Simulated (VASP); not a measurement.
# NaB4 (P4mm) in VASP: relaxation of cell and atoms with PBE

Aim: the relaxation of cell and atoms of NaB4 with PBE.

Everything below comes from runs of VASP 6.6.1. Logs are shortened: lines on timing, memory, paths and dates and some standing lists are left out, and cuts for length are marked.

**1. The cell of the first run**

It takes space group P4mm (No. 99, tetragonal). Conventional cell: a = 4.093 Å, b = 4.093 Å, c = 3.494 Å, α = 90.00°, β = 90.00°, γ = 90.00°. Within 3.2 Å of Na (site symmetry 4mm) lie 8 B at 2.39 Å. B (site symmetry m) has 3 B at 1.66 to 1.74 Å within 2.2 Å.

The cell was generated, and may not be a known phase.

**2. Relaxation of cell and atoms, PBE**

Input file INCAR:

```
SYSTEM = NaB4
ALGO = Normal ; EDIFF = 1E-7
EDIFFG = -0.08 ; ENCUT = 500
GGA = PE ; GGA_COMPAT = .False.
IBRION = 2 ; ISIF = 3
ISMEAR = 0 ; LASPH = .True.
LCHARG = .False. ; LREAL = .False.
LWAVE = .False. ; NELM = 120
NELMIN = 4 ; NSW = 36
PREC = Accurate ; SIGMA = 0.2
```

Input file KPOINTS:

```
k-points
0
Gamma
  4 4 5
  0 0 0
```

Input file POSCAR:

```
NaB4
1.0
    4.0931994300      0.0000000000      0.0000000000
    0.0000000000      4.0931994300      0.0000000000
    0.0000000000      0.0000000000      3.4940759900
Na B
1 4
Direct
    0.0000000000      0.0000000000      0.5385191000
    0.2130287400      0.5000000000      0.7883424300
    0.7869712600      0.5000000000      0.7883424300
    0.5000000000      0.2130287400      0.7883424300
    0.5000000000      0.7869712600      0.7883424300
```

Potentials or basis: VASP PAW PBE potentials, release 64 (Na_pv, B).

On the command line:

```
> cat potpaw_PBE.64/Na_pv/POTCAR potpaw_PBE.64/B/POTCAR > POTCAR
> mpirun -np 1 vasp_std > vasp.out
```

OUTCAR:

```text
SYSTEM = NaB4
   EDIFF = 1E-7
   EDIFFG = -0.08
   ENCUT = 500
   GGA = PE
   IBRION = 2
   ISIF = 3
   ISMEAR = 0
   LASPH = .True.
   LREAL = .False.
   NELM = 120
   NELMIN = 4
   NSW = 36
   PREC = Accurate

 ion  position               nearest neighbor table
   1  0.000  0.000  0.539-   2 2.39   3 2.39   4 2.39   5 2.39   2 2.39   3 2.39   4 2.39   5 2.39

   2  0.213  0.500  0.788-   4 1.66   5 1.66   3 1.74   1 2.39   1 2.39
   3  0.787  0.500  0.788-   4 1.66   5 1.66   2 1.74   1 2.39   1 2.39
   4  0.500  0.213  0.788-   2 1.66   3 1.66   5 1.74   1 2.39   1 2.39
   5  0.500  0.787  0.788-   2 1.66   3 1.66   4 1.74   1 2.39   1 2.39

  LATTYP: Found a simple tetragonal cell.
 ALAT       =     4.0931994300
 C/A-ratio  =     0.8536295506

  Lattice vectors:

 A1 = (   4.0931994300,   0.0000000000,   0.0000000000)
 A2 = (   0.0000000000,   4.0931994300,   0.0000000000)
 A3 = (   0.0000000000,   0.0000000000,   3.4940759900)

Analysis of symmetry for initial positions (statically):
=====================================================================
 Subroutine PRICEL returns:
 Original cell was already a primitive cell.

 Routine SETGRP: Setting up the symmetry group for a
 simple tetragonal supercell.

 Subroutine GETGRP returns: Found  8 space group operations
 (whereof  8 operations were pure point group operations)
 out of a pool of 16 trial point group operations.

The static configuration has the point symmetry C_4v.

Analysis of symmetry for dynamics (positions and initial velocities):
=====================================================================
 Subroutine PRICEL returns:
 Original cell was already a primitive cell.

 Routine SETGRP: Setting up the symmetry group for a
 simple tetragonal supercell.

 Subroutine GETGRP returns: Found  8 space group operations
 (whereof  8 operations were pure point group operations)
 out of a pool of 16 trial point group operations.

The dynamic configuration has the point symmetry C_4v.

 Subroutine INISYM returns: Found  8 space group operations
 (whereof  8 operations are pure point group operations),
 and found     1 'primitive' translations

----------------------------------------------------------------------------------------

                                     Primitive cell

  volume of cell :      58.5407

  direct lattice vectors                    reciprocal lattice vectors
     4.093199430  0.000000000  0.000000000     0.244307666  0.000000000  0.000000000
     0.000000000  4.093199430  0.000000000     0.000000000  0.244307666  0.000000000
     0.000000000  0.000000000  3.494075990     0.000000000  0.000000000  0.286198698

  length of vectors
     4.093199430  4.093199430  3.494075990     0.244307666  0.244307666  0.286198698

  position of ions in fractional coordinates (direct lattice)
     0.000000000  0.000000000  0.538519100
     0.213028740  0.500000000  0.788342430
     0.786971260  0.500000000  0.788342430
     0.500000000  0.213028740  0.788342430
     0.500000000  0.786971260  0.788342430

  ion indices of the primitive-cell ions
   primitive index   ion index
                 1           1
                 2           2
                 3           3
                 4           4
                 5           5

----------------------------------------------------------------------------------------

 KPOINTS: k-points

Automatic generation of k-mesh.
 Grid dimensions read from file:
 generate k-points for:    4    4    5

 Generating k-lattice:

  Cartesian coordinates                     Fractional coordinates (reciprocal lattice)
     0.061076917  0.000000000  0.000000000     0.250000000  0.000000000  0.000000000
     0.000000000  0.061076917  0.000000000     0.000000000  0.250000000  0.000000000
     0.000000000  0.000000000  0.057239740     0.000000000  0.000000000  0.200000000

  Length of vectors
     0.061076917  0.061076917  0.057239740

  Shift w.r.t. Gamma in fractional coordinates (k-lattice)
     0.000000000  0.000000000  0.000000000

 Subroutine IBZKPT returns following result:
 ===========================================

 Found     18 irreducible k-points:

 Following reciprocal coordinates:
            Coordinates               Weight
  0.000000  0.000000  0.000000      1.000000
  0.250000  0.000000  0.000000      4.000000
  0.500000  0.000000  0.000000      2.000000
  0.250000  0.250000  0.000000      4.000000
  0.500000  0.250000  0.000000      4.000000
  0.500000  0.500000  0.000000      1.000000
[... 10 lines left out ...]
  0.500000  0.250000  0.400000      8.000000
  0.500000  0.500000  0.400000      2.000000
   k-points           NKPTS =     18   k-points in BZ     NKDIM =     18   number of bands    NBANDS=     13
   number of dos      NEDOS =    301   number of ions     NIONS =      5
   total plane-waves  NPLWV =  25200
   dimension x,y,z NGX =    30 NGY =   30 NGZ =   28
   dimension x,y,z NGXF=    60 NGYF=   60 NGZF=   56
   ions per type =               1   4
   NGX,Y,Z   is equivalent  to a cutoff of  12.18, 12.18, 13.32 a.u.
   NGXF,Y,Z  is equivalent  to a cutoff of  24.37, 24.37, 26.64 a.u.
 SYSTEM =  NaB4
   PREC   = accura    normal or accurate (medium, high low for compatibility)
   ISTART =      0    job   : 0-new  1-cont  2-samecut
   ICHARG =      2    charge: 1-file 2-atom 10-const
   ISPIN  =      1    spin polarized calculation?
   LNONCOLLINEAR =      F non collinear calculations
   LSORBIT =      F    spin-orbit coupling
   LASPH  =      T    aspherical Exc in radial PAW
   ENCUT  =  500.0 eV  36.75 Ry    6.06 a.u.   7.46  7.46  6.37*2*pi/ulx,y,z
   NELM   =    120;   NELMIN=  4; NELMDL= -5     # of ELM steps
   EDIFF  = 0.1E-06   stopping-criterion for ELM
   LREAL  =      F    real-space projection
   EDIFFG = -.8E-01   stopping-criterion for IOM
   NSW    =     36    number of steps for IOM
   IBRION =      2    ionic relax: 0-MD 1-quasi-New 2-CG
   NFREE  =      1    steps in history (QN), initial steepest desc. (CG)
   ISIF   =      3    stress and relaxation
   ISYM   =      2    0-nonsym 1-usesym 2-fastsym
   POTIM  = 0.5000    time-step for ionic-motion
   TEBEG  =    0.0;   TEEND  =   0.0 temperature during run
   PSTRESS=    0.0 pullay stress
   NELECT =      19.0000    total number of electrons
   NUPDOWN=      -1.0000    fix difference up-down
   EMIN   =  10.00;   EMAX   =-10.00  energy-range for DOS
   EFERMI =   0.00;   METHOD = LEGACY
   ISMEAR =     0;   SIGMA  =   0.20  broadening in eV -4-tet -1-fermi 0-gaus
   EFERMI_NEDOS =   21; number of points for ismear=-14 and -15
   IALGO  =     38    algorithm
   IMIX   =      4    mixing-type and parameters
     AMIX     =   0.40;   BMIX     =  1.00
     AMIX_MAG =   1.60;   BMIX_MAG =  1.00
  volume/ion in A,a.u.               =      11.71        79.01
  Fermi-wavevector in a.u.,A,eV,Ry     =   1.125054  2.126044 17.221522  1.265746
  Thomas-Fermi vector in A             =   2.261729
   LORBIT       =      0    0 simple, 1 ext, 2 COOP (PROOUT), +10 PAW based schemes
   GGA     = PE    functional components
   LHFCALC =     F    Hartree Fock is set to
   AEXX    =    0.0000 exact exchange contribution
   IVDW    =     0    specifies the selected vdW correction
   LEPSILON=     F    determine dielectric tensor
   LRPA    =     F    only Hartree local field effects (RPA)
 conjugate gradient relaxation of ions
 non-spin polarized calculation
 Gauss-broadening in eV      SIGMA  =   0.20
  energy-cutoff  :      500.00
  volume of cell :       58.54
 maximum number of plane-waves:      1509
 NGX is ok and might be reduce to    30

--------------------------------------- Ionic step        1  -------------------------------------------

 number of electron      18.9999997 magnetization

 Free energy of the ion-electron system (eV)
  ---------------------------------------------------
  ext. energy  EPLUGINS =         0.00000000
  ---------------------------------------------------
  free energy    TOTEN  =       -24.17741372 eV

  energy without entropy =      -24.14271587  energy(sigma->0) =      -24.16006480

 E-fermi :   1.8247     XC(G=0):  -9.4811

 val. band max:        1.7490570155   @ k =   0.5000   0.5000   0.4000
 cond. band min:       1.8664967856   @ k =   0.5000   0.0000   0.0000
 fundamental gap:      0.1174397701
 Fermi energy:         1.8246675619

 k-point     1 :       0.0000    0.0000    0.0000
  band No.  band energies     occupation
      1     -20.4524      2.00000
      2     -20.4524      2.00000
      3     -20.4263      2.00000
      4      -9.1482      2.00000
      5      -2.6694      2.00000
      6      -2.6137      2.00000
      7      -1.8589      2.00000
      8      -1.8589      2.00000
      9       0.8182      2.00000
     10       2.2838      0.00117
     11       7.5691      0.00000
     12       7.7056      0.00000
     13       8.3941      0.00000

 k-point     2 :       0.2500    0.0000    0.0000
  band No.  band energies     occupation
      1     -20.4636      2.00000
      2     -20.4517      2.00000
      3     -20.4256      2.00000
      4      -8.8270      2.00000
      5      -4.7214      2.00000
      6      -2.5434      2.00000
      7      -1.5138      2.00000
      8       0.4859      2.00000
      9       1.2223      1.99998
     10       1.3665      1.99880
     11       5.6111      0.00000
     12       7.7394      0.00000
     13       8.4618      0.00000
[... 549 lines left out ...]
 POSITION                                       TOTAL-FORCE (eV/Angst)
 -----------------------------------------------------------------------------------
      0.00000      4.08684      1.17375         0.000000      0.000000      0.195731
      0.83529      2.04342      3.12723         0.415194     -0.000000     -0.048933
      3.25155      2.04342      3.12723        -0.415194     -0.000000     -0.048933
      2.04342      0.83529      3.12723         0.000000      0.415194     -0.048933
      2.04342      3.25155      3.12723         0.000000     -0.415194     -0.048933
 -----------------------------------------------------------------------------------
    total drift:                                0.000000      0.000000     -0.000393

  FREE ENERGIE OF THE ION-ELECTRON SYSTEM (eV)
  ---------------------------------------------------
  free  energy   TOTEN  =       -25.0783645987 eV

  energy  without entropy=      -25.0144427672  energy(sigma->0) =      -25.04640368

--------------------------------------- Ionic step        9  -------------------------------------------

 number of electron      19.0000004 magnetization

 Free energy of the ion-electron system (eV)
  ---------------------------------------------------
  ext. energy  EPLUGINS =         0.00000000
  ---------------------------------------------------
  free energy    TOTEN  =       -25.09869633 eV

  energy without entropy =      -25.04182960  energy(sigma->0) =      -25.07026297

 E-fermi :   1.6982     XC(G=0):  -9.3181

 val. band max:        1.6727621765   @ k =   0.2500   0.0000   0.4000
 cond. band min:       1.7227093102   @ k =   0.5000   0.0000   0.2000
 fundamental gap:      0.0499471337
 Fermi energy:         1.6982416951

 k-point     1 :       0.0000    0.0000    0.0000
  band No.  band energies     occupation
      1     -21.1892      2.00000
      2     -21.1892      2.00000
      3     -21.1607      2.00000
      4      -9.1505      2.00000
      5      -2.8380      2.00000
      6      -2.7612      2.00000
      7      -1.9637      2.00000
      8      -1.9637      2.00000
      9       0.2712      2.00000
     10       2.5429      0.00000
     11       6.6963      0.00000
     12       6.8224      0.00000
     13       7.7928      0.00000

 k-point     2 :       0.2500    0.0000    0.0000
  band No.  band energies     occupation
      1     -21.1944      2.00000
      2     -21.1888      2.00000
      3     -21.1602      2.00000
      4      -8.8252      2.00000
      5      -4.8803      2.00000
      6      -2.7123      2.00000
      7      -1.5839      2.00000
      8       0.3318      2.00000
      9       0.6510      2.00000
     10       1.4759      1.88410
     11       4.8497      0.00000
     12       7.0948      0.00000
     13       7.8478      0.00000
[... 267 lines left out ...]
 VOLUME and BASIS-vectors are now :
 -----------------------------------------------------------------------------
  energy-cutoff  :      500.00
  volume of cell :       62.21
      direct lattice vectors                 reciprocal lattice vectors
     4.111159817  0.000000000  0.000000000     0.243240362  0.000000000  0.000000000
     0.000000000  4.111159817  0.000000000     0.000000000  0.243240362 -0.000000000
     0.000000000  0.000000000  3.680955268     0.000000000 -0.000000000  0.271668610

 POSITION                                       TOTAL-FORCE (eV/Angst)
 -----------------------------------------------------------------------------------
      0.00000      0.00000      1.25606         0.000000     -0.000000     -0.024500
      0.85391      2.05558      3.08340         0.018669      0.000000      0.006125
      3.25725      2.05558      3.08340        -0.018669      0.000000      0.006125
      2.05558      0.85391      3.08340        -0.000000      0.018669      0.006125
      2.05558      3.25725      3.08340         0.000000     -0.018669      0.006125
 -----------------------------------------------------------------------------------
    total drift:                                0.000000      0.000000     -0.000398

  FREE ENERGIE OF THE ION-ELECTRON SYSTEM (eV)
  ---------------------------------------------------
  free  energy   TOTEN  =       -25.0986963314 eV

  energy  without entropy=      -25.0418296000  energy(sigma->0) =      -25.07026297

 reached required accuracy - stopping structural energy minimisation
```

It took 2.3 min on 1 thread of Intel Xeon 8259CL, shared host; peak memory 0.16 GiB.

Results:

| Property | Result |
| --- | --- |
| Free energy | -25.0987 eV |
| Relaxed volume | 12.44 Å³/atom |
| Relaxed cell | a = 4.111 Å, b = 4.111 Å, c = 3.681 Å, α = 90.00°, β = 90.00°, γ = 90.00° |
| Space group after relaxing (to 0.1 Å) | P4/mmm (No. 123) |
| Energy gained by relaxing | 184.3 meV/atom |
| Ionic steps | 9 |
| Pressure after relaxing | -0.3 GPa |
| Largest force after relaxing | 0.025 eV/Å |
| Band gap on the k mesh | zero (an odd number of electrons rules out a gap without spin polarisation) |

Forces in eV/Å, atoms in the order of the input:
```
Na   0.000  0.000 -0.025
B    0.019  0.000  0.006
B   -0.019  0.000  0.006
B    0.000  0.019  0.006
B    0.000 -0.019  0.006
```

Step by step:
| step | energy change (eV) | largest force (eV/Å) | pressure (GPa) | volume (Å³) |
| --- | --- | --- | --- | --- |
| 1 | 0.0000 | 1.8887 | 10.49 | 58.54 |
| 2 | -0.2326 | 1.1177 | -5.61 | 65.25 |
| 3 | -0.2636 | 1.2949 | -2.04 | 63.38 |
| 4 | -0.3962 | 1.1454 | -2.05 | 63.38 |
| 5 | -0.5744 | 1.2419 | -0.93 | 63.38 |
| 6 | -0.6486 | 1.1100 | -1.13 | 63.24 |
| 7 | -0.8239 | 0.6591 | -1.32 | 62.80 |
| 8 | -0.9010 | 0.4181 | 0.90 | 61.90 |
| 9 | -0.9213 | 0.0245 | -0.26 | 62.21 |

Final structure:
```yaml
crystal:
  lattice:
    - [4.11116, 0.00000, 0.00000]
    - [0.00000, 4.11116, 0.00000]
    - [0.00000, 0.00000, 3.68096]
  atoms:
    - { symbol: Na, position: [0.00000, 0.00000, 0.34123] }
    - { symbol: B, position: [0.20771, 0.50000, 0.83766] }
    - { symbol: B, position: [0.79229, 0.50000, 0.83766] }
    - { symbol: B, position: [0.50000, 0.20771, 0.83766] }
    - { symbol: B, position: [0.50000, 0.79229, 0.83766] }
```

Caveat: the k points lie up to 0.38 Å⁻¹ apart in the final cell, too coarse for converged energies and pressures of a metal; an odd number of electrons without spin polarisation forces a metal; a magnetic or distorted state may lie lower.

The gap in the log of VASP goes by the Fermi energy; the results here count the filled bands.